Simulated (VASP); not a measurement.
Wanted: the native input for a VASP 6.6.1 run.

- Task: single point
- Functional: PBE
- Potentials or basis: VASP PAW PBE potentials, release 64 (Re_sv_GW, S)
- Cutoff: 560 eV
- k mesh: 20 × 20 × 20
- Occupations: gaussian, width 0.1 eV
- Spin: collinear spin
- Starting moments: [0.92, 0.0] μB
- Dipole correction: no
- Further INCAR settings: ALGO = Normal; EDIFF = 1e-06; NBANDS = 22

The structure of ReS lies in POSCAR:

```
ReS
1.0
    0.0000000000      2.4704078387      2.4704078387
    2.4704078387      0.0000000000      2.4704078387
    2.4704078387      2.4704078387      0.0000000000
Re S
1 1
Direct
    0.0000000000      0.0000000000      0.0000000000
    0.5000000000      0.5000000000      0.5000000000
```

The input as run:

INCAR

```
SYSTEM = ReS
  PREC = Accurate
  ENCUT = 560
  EDIFF = 1E-6
  ISMEAR = 0
  SIGMA = 0.1
  LREAL = .FALSE.
  LASPH = .TRUE.
  NELM = 200
  ALGO = Normal
  ISIF = 2
  LWAVE = .FALSE.
  LCHARG = .FALSE.
  ISPIN = 2
  MAGMOM = 0.92 0
  LORBIT = 11
  LMAXMIX = 4
  GGA = PE
  NBANDS = 22
  GGA_COMPAT = .FALSE.
```

KPOINTS

```
regular mesh
0
G
  20 20 20
  0 0 0
```

Potentials or basis: VASP PAW PBE potentials, release 64 (Re_sv_GW, S).

The run is started by

```console
$ cat potpaw_PBE.64/Re_sv_GW/POTCAR potpaw_PBE.64/S/POTCAR > POTCAR
$ mpirun -np 1 vasp_std > vasp.out
```

It gave:

```json
{
  "Pressure": "-0.6 GPa",
  "Net moment": "1.11 μB per cell",
  "Site moments": "Re +0.99; S +0.01 μB",
  "Valence electrons inside the program's atomic spheres": "Re 13.61; S 3.65"
}
```

Run time: 6.9 min on 1 thread of Intel(R) Xeon(R) Platinum 8259CL CPU @ 2.50GHz (Skylake/Cascade Lake), with other jobs on the host, peak memory 0.41 GiB.
